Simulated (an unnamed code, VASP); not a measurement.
## Mo in VASP and in the unnamed code

File INCAR:

```
PREC = Accurate ; ENCUT = 520
EDIFF = 1E-6 ; ISMEAR = 0
SIGMA = 0.15 ; LREAL = False
LASPH = True ; NELM = 60
ALGO = Fast ; ISIF = 2
LWAVE = False ; LCHARG = True
GGA = PS ; LELF = True
LVHAR = True ; NBANDS = 36
```

KPOINTS

```
regular mesh
0
Gamma
  25 25 6
```

POSCAR

```
Mo
1.0
   -1.3711677094     -2.3749321384      0.0000000000
    1.3711677094     -2.3749321384      0.0000000000
    0.0000000000      0.0000000000     10.2182842839
Mo
4
Direct
    0.0000000000      0.0000000000      0.8535922965
    0.0000000000      0.0000000000      0.1219417566
    0.0000000000      0.0000000000      0.3658252699
    0.0000000000      0.0000000000      0.6097087832
```

Input for the unnamed code:

```yaml
crystal:
  lattice:
    - [-1.3711677094, -2.3749321384, 0.0]
    - [1.3711677094, -2.3749321384, 0.0]
    - [0.0, 0.0, 10.2182842839]
  atoms:
    - { symbol: Mo, position: [0.0, 0.0, 0.8535922965] }
    - { symbol: Mo, position: [0.0, 0.0, 0.1219417566] }
    - { symbol: Mo, position: [0.0, 0.0, 0.3658252699] }
    - { symbol: Mo, position: [0.0, 0.0, 0.6097087832] }
basis:
  ecutwfc: 420
kpoints:
  mp_grid: { grid: [25, 25, 6] }
hamiltonian:
  xc: pbesol
scf:
  occupations: { method: gaussian, width: 0.15 }
output:
  forces: true
  stress: true
  eigenvalues: true
  write_density: true
  write_potential: true
  elf: true
  volumetric_format: npy
```

Alike in both runs: task single point; functional PBEsol; k mesh 25 × 25 × 6; occupations gaussian, width 0.15 eV; no spin polarisation.

|  | VASP | unnamed code |
| --- | --- | --- |
| version | VASP 6.6.1 | unnamed code |
| potentials or method | VASP PAW PBE potentials, release 64 (Mo_sv) | scalar-relativistic, plane waves, PAW |
| plane-wave cutoff (eV) | 520 | 420 |
| valence electrons in the cell | 56 | 56 |

|  | VASP | unnamed code | unnamed code less VASP |
| --- | --- | --- | --- |
| gap on the k mesh at the Fermi level (eV) | none | none | - |
| pressure (GPa) | -3.5 | -4.0 | -0.52 |
| traceless stress, the component that is largest in VASP (GPa) | -4.78 | -4.96 | -0.174 |
| rms of the force components (eV/Å) | 0.366 | 0.356 | -0.0097 |

VASP's potentials were made for PBE, not for PBEsol. Atom by atom the forces differ by 0.010 eV/Å (rms over components). A gap of «none» marks a metal or a gap that the smearing closes.

Cost of the runs:

|  | VASP | unnamed code |
| --- | --- | --- |
| wall time | not given | 15 s |
| run on | 1 core | 2 threads |
| processor | Intel Xeon 8259CL | Arm Neoverse V2 |
| launch command | `mpirun -np 1 vasp_std > vasp.out` | `dft run input.yaml --threads 2 --pin off --max-ram 5120MiB --backend cpu --events-out ev --progress --plain --runs-dir out` |

Each run was timed once on a shared host, so it is rough. A time includes anything else that the run computed. The unnamed code was a development build.
